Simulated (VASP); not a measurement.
Write the native input for VASP 6.6.1 that does the following.

* Task: single point
* Functional: PBE
* Potentials or basis: VASP PAW PBE potentials, release 64 (Ca_sv, Ba_sv, S)
* Cutoff: 500 eV
* k mesh: 4 × 4 × 4
* Occupations: gaussian, width 0.01 eV
* Spin: no spin polarisation
* Dipole correction: no
* Further INCAR settings: ALGO = Normal; EDIFF = 1e-06; NBANDS = 24

The structure of BaCaS2 lies in POSCAR:

```
BaCaS2
1.0
    2.1373611150      1.2340060151      7.0418321886
   -2.1373611150      1.2340060151      7.0418321886
    0.0000000000     -2.4680120302      7.0418321886
Ca Ba S
1 1 2
Direct
    1.0000000000      0.0000000000      0.0000000000
    0.5000000000      0.5000000000      0.5000000000
    0.2590901373      0.2590901373      0.2590901373
    0.7409098627      0.7409098627      0.7409098627
```

These files were run (other wordings do the same):

INCAR

```
SYSTEM = BaCaS2
PREC = Accurate ; ENCUT = 500
EDIFF = 1E-6 ; ISMEAR = 0
SIGMA = 0.01 ; LREAL = .FALSE.
LASPH = .TRUE. ; NELM = 120
ALGO = Normal ; ISIF = 2
LWAVE = .FALSE. ; LCHARG = .FALSE.
GGA = PE ; NBANDS = 24
GGA_COMPAT = .FALSE.
```

KPOINTS

```
Automatic mesh
0
G
  4 4 4
  0 0 0
```

Potentials or basis: VASP PAW PBE potentials, release 64 (Ca_sv, Ba_sv, S).

Run with:

```console
$ cat potpaw_PBE.64/Ca_sv/POTCAR potpaw_PBE.64/Ba_sv/POTCAR potpaw_PBE.64/S/POTCAR > POTCAR
$ mpirun -np 1 vasp_std > vasp.out
```

It gave:

```json
{
  "Pressure": "0.7 GPa",
  "Largest force": "0.033 eV/Å",
  "Band gap on the k mesh": "2.05 eV (least direct gap 2.50 eV)"
}
```

Caveat: the k points lie up to 0.43 Å⁻¹ apart; spin-orbit coupling is left out, which moves the levels of the heavy elements.

Wall time 120 s on 1 thread of Intel Xeon 8259CL, on a shared host, peak memory 0.41 GiB.
